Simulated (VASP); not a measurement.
# Al16Ni in VASP: single point with PBE+D3(BJ)

Aim: the single point of Al16Ni with PBE+D3(BJ).

Program: VASP 6.6.1. These are calculated values, not measurements. Logs are shortened: lines on timing, memory, paths and dates and some standing lists are left out, and cuts for length are marked.

**1. The cell of the first run**

The cell holds a slab with vacuum, 17 atoms: a = 5.632 Å, b = 5.632 Å, c = 24.974 Å, α = 90.00°, β = 90.00°, γ = 90.00°.

**2. Single point, PBE+D3(BJ), collinear spin, ferromagnetic start**

INCAR reads:

```
SYSTEM = Al16Ni
ALGO     = Normal         ! electronic algorithm
DIPOL    = 0.5 0.5 0.475
EDIFF    = 1E-6           ! SCF threshold, eV
ENCUT    = 520            ! plane-wave cutoff, eV
GGA      = PE             ! functional
IDIPOL   = 3            
ISIF     = 2              ! what is computed and relaxed
ISMEAR   = 0              ! smearing method
ISPIN    = 2              ! spin polarisation
IVDW     = 12             ! dispersion correction
LASPH    = .TRUE.         ! aspherical terms in the spheres
LCHARG   = .FALSE.        ! write CHGCAR
LDIPOL   = .TRUE.       
LMAXMIX  = 4              ! l up to which the mixer works
LORBIT   = 11             ! projections on sites
LREAL    = Auto         
LWAVE    = .FALSE.        ! write WAVECAR
MAGMOM   = 0 0 0 0 0 0 0 0 0 0 0 0 0 0 0 0 2 ! initial moments
NBANDS   = 47             ! bands
NELM     = 150            ! most SCF steps
PREC     = Accurate       ! precision mode
SIGMA    = 0.1            ! smearing width, eV
```

KPOINTS reads:

```
k-points
0
G
  5 5 1
  0 0 0
```

POSCAR reads:

```
Al16Ni
1.0
    5.6324246428      0.0000000000      0.0000000000
    0.0000000000      5.6324246428      0.0000000000
    0.0000000000      0.0000000000     24.9740884892
Al Ni
16 1
Direct
    0.2500000000      0.2500000000      0.3403527622
    0.2500000000      0.7500000000      0.3403527622
    0.7500000000      0.2500000000      0.3403527622
    0.7500000000      0.7500000000      0.3403527622
    0.5000000000      0.5000000000      0.4200899198
    0.5000000000      0.0000000000      0.4200899198
    0.0000000000      0.5000000000      0.4200899198
    0.0000000000      0.0000000000      0.4200899198
    0.7413076088      0.7413076088      0.5037599661
    0.7413076088      0.2586923912      0.5037599661
    0.2586923912      0.7413076088      0.5037599661
    0.2586923912      0.2586923912      0.5037599661
    0.0000000000      0.0000000000      0.5677443723
    0.0000000000      0.5000000000      0.6048857549
    0.5000000000      0.0000000000      0.6048857549
    0.5000000000      0.5000000000      0.5896763754
    0.0000000000      0.0000000000      0.6529485420
```

Potentials or basis: VASP PAW PBE potentials, release 64 (Al, Ni).

Launch:

```
$ cat potpaw_PBE.64/Al/POTCAR potpaw_PBE.64/Ni/POTCAR > POTCAR
$ mpirun -np 1 vasp_std > vasp.out
```

OUTCAR:

```text
SYSTEM = Al16Ni
   EDIFF = 1E-6
   ENCUT = 520
   GGA = PE
   ISIF = 2
   ISMEAR = 0
   ISPIN = 2
   IVDW = 12
   LASPH = .TRUE.
   LORBIT = 11
   LREAL = Auto
   NELM = 150
   PREC = Accurate
 IVDW          = 12

 ion  position               nearest neighbor table
   1  0.250  0.250  0.340-   2 2.82   3 2.82   2 2.82   3 2.82   7 2.82   8 2.82   5 2.82   6 2.82

   2  0.250  0.750  0.340-   1 2.82   4 2.82   1 2.82   4 2.82   7 2.82   8 2.82   5 2.82   6 2.82

   3  0.750  0.250  0.340-   1 2.82   4 2.82   4 2.82   1 2.82   7 2.82   8 2.82   5 2.82   6 2.82
[... 12 lines left out ...]
                            11 2.91   8 2.93  15 3.22  14 3.22
  10  0.741  0.259  0.504-  13 2.61  12 2.72   9 2.72   5 2.84  16 2.88   6 2.89   7 2.89  12 2.91
                             9 2.91   8 2.93  14 3.22  15 3.22
  11  0.259  0.741  0.504-  13 2.61  12 2.72   9 2.72   5 2.84  16 2.88   6 2.89   7 2.89  12 2.91
                             9 2.91   8 2.93  14 3.22  15 3.22
  12  0.259  0.259  0.504-  13 2.61  11 2.72  10 2.72   5 2.84  16 2.88   6 2.89   7 2.89  11 2.91
                            10 2.91   8 2.93  15 3.22  14 3.22
  13  0.000  0.000  0.568-  17 2.13  10 2.61  11 2.61  12 2.61   9 2.61  15 2.97  14 2.97  14 2.97
                            15 2.97
  14  0.000  0.500  0.605-  16 2.84  16 2.84  13 2.97  13 2.97  17 3.06  17 3.06  11 3.22  12 3.22
                             9 3.22  10 3.22
  15  0.500  0.000  0.605-  16 2.84  16 2.84  13 2.97  13 2.97  17 3.06  17 3.06  11 3.22  12 3.22
                             9 3.22  10 3.22
  16  0.500  0.500  0.590-  14 2.84  15 2.84  15 2.84  14 2.84   9 2.88  10 2.88  11 2.88  12 2.88

  17  0.000  0.000  0.653-  13 2.13  14 3.06  15 3.06  14 3.06  15 3.06

  LATTYP: Found a simple tetragonal cell.
 ALAT       =     5.6324246428
 C/A-ratio  =     4.4339853745

  Lattice vectors:

 A1 = (   5.6324246428,   0.0000000000,   0.0000000000)
 A2 = (   0.0000000000,   5.6324246428,   0.0000000000)
 A3 = (   0.0000000000,   0.0000000000,  24.9740884892)

Analysis of symmetry for initial positions (statically):
=====================================================================
 Subroutine PRICEL returns:
 Original cell was already a primitive cell.

 Routine SETGRP: Setting up the symmetry group for a
 simple tetragonal supercell.

 Subroutine GETGRP returns: Found  8 space group operations
 (whereof  8 operations were pure point group operations)
 out of a pool of 16 trial point group operations.

The static configuration has the point symmetry C_4v.

Analysis of symmetry for dynamics (positions and initial velocities):
=====================================================================
 Subroutine PRICEL returns:
 Original cell was already a primitive cell.

 Routine SETGRP: Setting up the symmetry group for a
 simple tetragonal supercell.

 Subroutine GETGRP returns: Found  8 space group operations
 (whereof  8 operations were pure point group operations)
 out of a pool of 16 trial point group operations.

The dynamic configuration has the point symmetry C_4v.

Analysis of structural, dynamic, and magnetic symmetry:
=====================================================================
 Subroutine PRICEL returns:
 Original cell was already a primitive cell.

 Routine SETGRP: Setting up the symmetry group for a
 simple tetragonal supercell.

 Subroutine GETGRP returns: Found  8 space group operations
 (whereof  8 operations were pure point group operations)
 out of a pool of 16 trial point group operations.

The overall configuration has the point symmetry C_4v.

 Subroutine INISYM returns: Found  8 space group operations
 (whereof  8 operations are pure point group operations),
 and found     1 'primitive' translations

----------------------------------------------------------------------------------------

                                     Primitive cell

  volume of cell :     792.2832

  direct lattice vectors                    reciprocal lattice vectors
     5.632424643  0.000000000  0.000000000     0.177543432  0.000000000  0.000000000
     0.000000000  5.632424643  0.000000000     0.000000000  0.177543432  0.000000000
     0.000000000  0.000000000 24.974088489     0.000000000  0.000000000  0.040041501

  length of vectors
     5.632424643  5.632424643 24.974088489     0.177543432  0.177543432  0.040041501

  position of ions in fractional coordinates (direct lattice)
     0.250000000  0.250000000  0.340352762
     0.250000000  0.750000000  0.340352762
     0.750000000  0.250000000  0.340352762
     0.750000000  0.750000000  0.340352762
     0.500000000  0.500000000  0.420089920
[... 86 lines left out ...]
   LREAL  =      T    real-space projection
   EDIFFG = 0.1E-04   stopping-criterion for IOM
   NSW    =      0    number of steps for IOM
   IBRION =     -1    ionic relax: 0-MD 1-quasi-New 2-CG
   NFREE  =      0    steps in history (QN), initial steepest desc. (CG)
   ISIF   =      2    stress and relaxation
   ISYM   =      2    0-nonsym 1-usesym 2-fastsym
   POTIM  = 0.5000    time-step for ionic-motion
   TEBEG  =    0.0;   TEEND  =   0.0 temperature during run
   PSTRESS=    0.0 pullay stress
   NELECT =      58.0000    total number of electrons
   NUPDOWN=      -1.0000    fix difference up-down
   EMIN   =  10.00;   EMAX   =-10.00  energy-range for DOS
   EFERMI =   0.00;   METHOD = LEGACY
   ISMEAR =     0;   SIGMA  =   0.10  broadening in eV -4-tet -1-fermi 0-gaus
   EFERMI_NEDOS =   21; number of points for ismear=-14 and -15
   IALGO  =     38    algorithm
   IMIX   =      4    mixing-type and parameters
     AMIX     =   0.40;   BMIX     =  1.00
     AMIX_MAG =   1.60;   BMIX_MAG =  1.00
  volume/ion in A,a.u.               =      46.60       314.51
  Fermi-wavevector in a.u.,A,eV,Ry     =   0.684842  1.294165  6.381258  0.469009
  Thomas-Fermi vector in A             =   1.764612
   LORBIT       =     11    0 simple, 1 ext, 2 COOP (PROOUT), +10 PAW based schemes
   GGA     = PE    functional components
   LHFCALC =     F    Hartree Fock is set to
   AEXX    =    0.0000 exact exchange contribution
   IVDW    =    12    specifies the selected vdW correction
   LEPSILON=     F    determine dielectric tensor
   LRPA    =     F    only Hartree local field effects (RPA)
 spin polarized calculation
 Gauss-broadening in eV      SIGMA  =   0.10
  energy-cutoff  :      520.00
  volume of cell :      792.28
 maximum number of plane-waves:     21383
 NGX is ok and might be reduce to    42

 dipolmoment           0.000000      0.000000      0.053711 electrons x Angstroem

 number of electron      57.9999989 magnetization       0.0003158

 number of electron      57.9999989 magnetization      -0.0000322

 dipolmoment           0.000000      0.000000     -0.087421 electrons x Angstroem

 Free energy of the ion-electron system (eV)
  ---------------------------------------------------
  ext. energy  EPLUGINS =         0.00000000
  ---------------------------------------------------
  free energy    TOTEN  =       -59.80745043 eV

  energy without entropy =      -59.77056757  energy(sigma->0) =      -59.78900900

 E-fermi :   0.1778     XC(G=0):  -4.4170

 val. band max:        0.1248191052   @ k =   0.2000   0.0000   0.0000
 cond. band min:       0.2173240103   @ k =   0.4000   0.4000   0.0000
 fundamental gap:      0.0925049051
 Fermi energy:         0.1777777074

 spin component 1

 k-point     1 :       0.0000    0.0000    0.0000
  band No.  band energies     occupation
      1     -10.5601      1.00000
      2      -9.1381      1.00000
      3      -7.1597      1.00000
      4      -6.1458      1.00000
      5      -6.0063      1.00000
      6      -6.0063      1.00000
[... 253 lines left out ...]
     40       2.5796      0.00000
     41       2.6662      0.00000
 Fermi energy:         0.1777777074

 spin component 2

 k-point     1 :       0.0000    0.0000    0.0000
  band No.  band energies     occupation
      1     -10.5601      1.00000
      2      -9.1380      1.00000
      3      -7.1597      1.00000
      4      -6.1458      1.00000
      5      -6.0062      1.00000
      6      -6.0062      1.00000
[... 253 lines left out ...]
     40       2.5796      0.00000
     41       2.6662      0.00000
 [bands above 41 left out]

------------------------ aborting loop because EDIFF is reached ----------------------------------------

 vacuum level on the upper side and lower side of the slab       (xc-potential included)        -0.242         0.246

 Edisp (eV)   -4.21572

 E8    (eV) :    -1.9520

  FORCE on cell =-STRESS in cart. coord.  units (eV):
  Direction    XX          YY          ZZ          XY          YZ          ZX
  --------------------------------------------------------------------------------------
  -------------------------------------------------------------------------------------
  Total      -9.95759    -9.95759     1.99916     0.00000     0.00000     0.00000
  in kB     -20.13653   -20.13653     4.04275     0.00000     0.00000     0.00000
  external pressure =      -12.08 kB  Pullay stress =        0.00 kB

 VOLUME and BASIS-vectors are now :
 -----------------------------------------------------------------------------
  energy-cutoff  :      520.00
  volume of cell :      792.28
      direct lattice vectors                 reciprocal lattice vectors
     5.632424643  0.000000000  0.000000000     0.177543432  0.000000000  0.000000000
     0.000000000  5.632424643  0.000000000     0.000000000  0.177543432  0.000000000
     0.000000000  0.000000000 24.974088489     0.000000000  0.000000000  0.040041501

 POSITION                                       TOTAL-FORCE (eV/Angst)
 -----------------------------------------------------------------------------------
      1.40811      1.40811      8.50000        -0.062164     -0.062164     -0.247623
      1.40811      4.22432      8.50000        -0.062164      0.062164     -0.247623
      4.22432      1.40811      8.50000         0.062164     -0.062164     -0.247623
      4.22432      4.22432      8.50000         0.062164      0.062164     -0.247623
      2.81621      2.81621     10.49136         0.000000      0.000000      0.036957
      2.81621      0.00000     10.49136         0.000000      0.000000      0.305049
[... 9 lines left out ...]
      2.81621      2.81621     14.72663         0.000000      0.000000     -0.003826
      0.00000      0.00000     16.30679         0.000000      0.000000      0.031089
 -----------------------------------------------------------------------------------
    total drift:                                0.000000     -0.000000     -0.018270

  FREE ENERGIE OF THE ION-ELECTRON SYSTEM (eV)
  ---------------------------------------------------
  free  energy   TOTEN  =       -64.0231678491 eV

  energy  without entropy=      -63.9862849941  energy(sigma->0) =      -64.00472642

 vacuum level on the upper side and lower side of the slab         3.972         4.471

 total charge

# of ion       s       p       d       tot
------------------------------------------
    1        0.468   0.307   0.000   0.775
    2        0.468   0.307   0.000   0.775
    3        0.468   0.307   0.000   0.775
    4        0.468   0.307   0.000   0.775
    5        0.432   0.346   0.000   0.778
    6        0.427   0.347   0.000   0.774
[... 9 lines left out ...]
   16        0.463   0.303   0.000   0.766
   17        0.434   0.143   8.515   9.092
--------------------------------------------------
tot          7.638   5.320   8.515  21.474

 magnetization (x)

# of ion       s       p       d       tot
------------------------------------------
    1       -0.000   0.000   0.000  -0.000
    2       -0.000   0.000   0.000  -0.000
    3       -0.000   0.000   0.000  -0.000
    4       -0.000   0.000   0.000  -0.000
    5       -0.000   0.000   0.000  -0.000
    6       -0.000   0.000   0.000  -0.000
[... 9 lines left out ...]
   16        0.000  -0.000   0.000   0.000
   17       -0.000   0.000  -0.000  -0.000
--------------------------------------------------
tot         -0.000   0.000  -0.000  -0.000
```

Run time: 26 min. Hardware: 1 thread of AMD EPYC 7R43 (Zen 3), shared host; peak memory 1.1 GiB.

Results:

- Free energy: -64.0232 eV
- Largest force: 0.325 eV/Å
- Band gap on the k mesh: zero (filled and empty bands overlap)
- Net moment: 0.00 μB per cell
- Valence electrons inside the program's atomic spheres: Al 0.78, 0.77, 0.85, 0.72 (each value once); Ni 9.09
- Dispersion energy per atom: -0.248 eV

Forces in eV/Å, atoms in the order of the input:
```
Al  -0.062 -0.062 -0.248
Al  -0.062  0.062 -0.248
Al   0.062 -0.062 -0.248
Al   0.062  0.062 -0.248
Al   0.000  0.000  0.037
Al   0.000  0.000  0.305
Al   0.000  0.000  0.305
Al   0.000  0.000  0.325
Al   0.003  0.003  0.005
Al   0.003 -0.003  0.005
Al  -0.003  0.003  0.005
Al  -0.003 -0.003  0.005
Al   0.000  0.000 -0.023
Al   0.000  0.000 -0.002
Al   0.000  0.000 -0.002
Al   0.000  0.000 -0.004
Ni   0.000  0.000  0.031
```

Caveat: the moments typed at the start vanished in this run.

The gap in the log of VASP goes by the Fermi energy; the results here count the filled bands.